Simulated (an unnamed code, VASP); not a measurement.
## RhPbCl3 in VASP and in the unnamed code

File INCAR:

```
  PREC = Accurate
  ENCUT = 520
  EDIFF = 1E-6
  ISMEAR = 0
  SIGMA = 0.1
  LREAL = False
  LASPH = True
  NELM = 150
  ALGO = Normal
  ISIF = 2
  LWAVE = False
  LCHARG = True
  ISPIN = 2
  MAGMOM = 1 0 0 0 0
  LORBIT = 11
  LMAXMIX = 4
  GGA = PE
  LELF = True
  LVHAR = True
  NBANDS = 37
```

Contents of KPOINTS:

```
Automatic mesh
0
Gamma
  4 4 4
```

The input POSCAR:

```
RhPbCl3
1.0
    4.8636869081      0.0000000000      0.0000000000
    0.0000000000      4.8636869081      0.0000000000
    0.0000000000      0.0000000000      4.8636869081
Rh Pb Cl
1 1 3
Direct
    0.0000000000      0.0000000000      0.0000000000
    0.5000000000      0.5000000000      0.5000000000
    0.0000000000      0.5000000000      0.5000000000
    0.5000000000      0.0000000000      0.5000000000
    0.5000000000      0.5000000000      0.0000000000
```

Input for the unnamed code:

```yaml
crystal:
  lattice:
    - [4.8636869081, 0.0, 0.0]
    - [0.0, 4.8636869081, 0.0]
    - [0.0, 0.0, 4.8636869081]
  atoms:
    - { symbol: Rh, position: [0.0, 0.0, 0.0], spin: 1.0 }
    - { symbol: Pb, position: [0.5, 0.5, 0.5] }
    - { symbol: Cl, position: [0.0, 0.5, 0.5] }
    - { symbol: Cl, position: [0.5, 0.0, 0.5] }
    - { symbol: Cl, position: [0.5, 0.5, 0.0] }
basis:
  ecutwfc: 420
kpoints:
  mp_grid: { grid: [4, 4, 4] }
hamiltonian:
  xc: pbe
scf:
  occupations: { method: gaussian, width: 0.1 }
  lower_state_search: "off"
output:
  forces: true
  stress: true
  eigenvalues: true
  populations: true
magnetization:
  spin_polarized: true
```

Alike in both runs: task single point; functional PBE; k mesh 4 × 4 × 4; occupations gaussian, width 0.1 eV; collinear spin.

```csv
,VASP,unnamed code
version,VASP 6.6.1,unnamed code
potentials or method,"VASP PAW PBE potentials, release 64 (Rh_pv, Pb_d, Cl)","scalar-relativistic, plane waves, PAW"
plane-wave cutoff (eV),520,420
valence electrons in the cell,50,52
```

VASP gave:

- gap on the k mesh at the Fermi level (eV): none
- pressure (GPa): 21.2
- net moment per atom (μB): 0.32
- size of the moment on the site where the two differ most (μB): 1.39

Problem. What did the unnamed code give for the same quantities?

Solution. gap on the k mesh at the Fermi level (eV): none; pressure (GPa): 21.3; net moment per atom (μB): 0.32; size of the moment on the site where the two differ most (μB): 1.45.

Site moments also hang on the region over which each program counts them. A gap of «none» marks a metal or a gap that the smearing closes. The functional is the same, so the differences come from potentials, cutoffs and numerics. VASP's potentials hold 50 valence electrons a cell and the unnamed code's 52, so a difference there can come from the potentials and not from the codes.

Spin-orbit coupling is off throughout.

Time and hardware:

- unnamed code: 8.1 s of wall time on 1 thread of an Arm Neoverse V2, started by `dft run input.yaml --threads 1 --pin off --max-ram 2560MiB --backend cpu --events-out ev --progress --plain --runs-dir out`.

Each time is that of a single run on a shared host, so it is rough. A run may also have computed things that aren't shown. The unnamed code was a development build.
